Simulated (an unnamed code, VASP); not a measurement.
# ReSb2: VASP beside the unnamed code

INCAR

```
  PREC = Accurate
  ENCUT = 600
  EDIFF = 1E-6
  ISMEAR = 0
  SIGMA = 0.1
  LREAL = F
  LASPH = T
  NELM = 80
  ALGO = Normal
  ISIF = 3
  LWAVE = F
  LCHARG = F
  GGA = PE
  IBRION = 2
  NSW = 90
  EDIFFG = -0.04
```

File KPOINTS:

```
Automatic mesh
0
Gamma
  4 4 4
```

POSCAR

```
ReSb2
1.0
    4.1111188300      0.0000000000      0.0000000000
    0.0000000000      4.1111188300      0.0000000000
    0.0000000000      0.0000000000      5.8140000000
Re Sb
1 2
Direct
    0.0000000000      0.0000000000      0.0000000000
    0.0000000000      0.0000000000      0.5000000000
    0.5000000000      0.5000000000      0.0000000000
```

Input for the unnamed code:

```yaml
crystal:
  lattice:
    - [4.11111883, 0.0, 0.0]
    - [0.0, 4.11111883, 0.0]
    - [0.0, 0.0, 5.814]
  atoms:
    - { symbol: Re, position: [0.0, 0.0, 0.0] }
    - { symbol: Sb, position: [0.0, 0.0, 0.5] }
    - { symbol: Sb, position: [0.5, 0.5, 0.0] }
basis:
  ecutwfc: 420
kpoints:
  mp_grid: { grid: [4, 4, 4] }
hamiltonian:
  xc: pbe
scf:
  occupations: { method: gaussian, width: 0.1 }
  lower_state_search: "off"
output:
  forces: true
  stress: true
  eigenvalues: true
relax:
  adjacent_minimum: "off"
  f_tol: 0.04
  max_steps: 70
  cell: { stress_tol: 0.4 }
```

Change from the starting cell: ordered vacancies on the cation sites of rock salt (P4/mmm, No. 123).

Alike in both runs: task relaxation of cell and atoms; functional PBE; k mesh 4 × 4 × 4; occupations gaussian, width 0.1 eV; no spin polarisation.

|  | VASP | unnamed code |
| --- | --- | --- |
| version | VASP 6.6.1 | unnamed code |
| potentials or method | VASP PAW PBE potentials, release 64 (Re, Sb), cutoff 600 eV | scalar-relativistic, plane waves, PAW |
| valence electrons in the cell | 17 | 45 |

|  | VASP | unnamed code | unnamed code less VASP |
| --- | --- | --- | --- |
| gap on the k mesh at the Fermi level, each at its own relaxed structure (eV) | none | none | - |
| relaxed volume (Å³/atom) | 25.59 | 25.64 | +0.046 |
| relaxed cell length with the largest relative difference (Å) | 5.249 | 5.256 | +0.0074 |

A gap of «none» marks a metal or a gap that the smearing closes. VASP's potentials hold 17 valence electrons a cell and the unnamed code's 45, so a difference there can come from the potentials and not from the codes.

The k mesh is coarse, so the values compare programs but aren't converged. Spin-orbit coupling is off throughout. Noted on VASP's run: the volume moved by over 15 %.

Time and hardware:

|  | VASP | unnamed code |
| --- | --- | --- |
| wall time | not given | 25 s |
| run on | 1 core | 1 thread |
| processor | AMD EPYC 7R13 (Zen 3) | Arm Neoverse N1 |
| launch command | `mpirun -np 1 vasp_std > vasp.out` | `dft run input.yaml --threads 1 --pin off --max-ram 2048MiB --backend cpu --events-out ev --progress --plain --runs-dir out` |

Each time is that of a single run on a shared host, so it is rough. The unnamed code's time covers its whole relaxation, of 5 steps. The unnamed code was a development build. These times show the scale of the cost.
